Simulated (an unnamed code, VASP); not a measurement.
**MgZn2Te3: VASP beside the unnamed code**

```xyz
12
Lattice="4.4320 0.0000 0.0000 -2.2160 3.8382 0.0000 0.0000 0.0000 21.9710" Properties=species:S:1:pos:R:3 pbc="T T T"
Mg    0.0000    2.5588    0.0516
Mg    2.2160    1.2794   11.0371
Zn    0.0000    2.5588    7.3091
Zn    0.0000    2.5588   14.7443
Zn    2.2160    1.2794    3.7588
Zn    2.2160    1.2794   18.2946
Te    0.0000    2.5588    2.8784
Te    0.0000    2.5588    9.9893
Te    0.0000    2.5588   17.4283
Te    2.2160    1.2794    6.4428
Te    2.2160    1.2794   13.8639
Te    2.2160    1.2794   20.9748
```

Alike in both runs: functional PBE; k mesh 6 × 6 × 2; no spin polarisation.

The unnamed code relaxed the structure, and its values are those at the end. VASP's run is a single point on that final structure, the one shown.

|  | VASP | unnamed code |
| --- | --- | --- |
| version | VASP 6.6.1 | unnamed code |
| potentials or method | VASP PAW PBE potentials, release 64 (Mg, Zn, Te) | scalar-relativistic, plane waves, PAW |
| plane-wave cutoff (eV) | 600 | 420 |
| occupations | gaussian, width 0.01 eV | fixed |
| valence electrons in the cell | 88 | 164 |

|  | VASP | unnamed code | unnamed code less VASP |
| --- | --- | --- | --- |
| gap on the k mesh at the Fermi level (eV) | 1.24 | 1.24 | +0.004 |
| least direct gap on the mesh (eV) | 1.24 | 1.24 | +0.004 |
| pressure (GPa) | 0.0 | 0.0 | -0.02 |
| rms of the force components (eV/Å) | 0.004 | 0.000 | -0.0033 |

VASP's potentials hold 88 valence electrons a cell and the unnamed code's 164, so a difference there can come from the potentials and not from the codes.

Spin-orbit coupling is off throughout.

Time and hardware:

- unnamed code: 73 s of wall time on 4 threads of an Arm Neoverse V1, started by `dft run input.yaml --threads 4 --pin off --max-ram 8192MiB --backend cpu --events-out ev --progress --plain --runs-dir out`.

Each time is that of a single run on a shared host, so it is rough. The unnamed code's time covers its whole relaxation, of 4 steps. The unnamed code was a development build. These times show the scale of the cost.
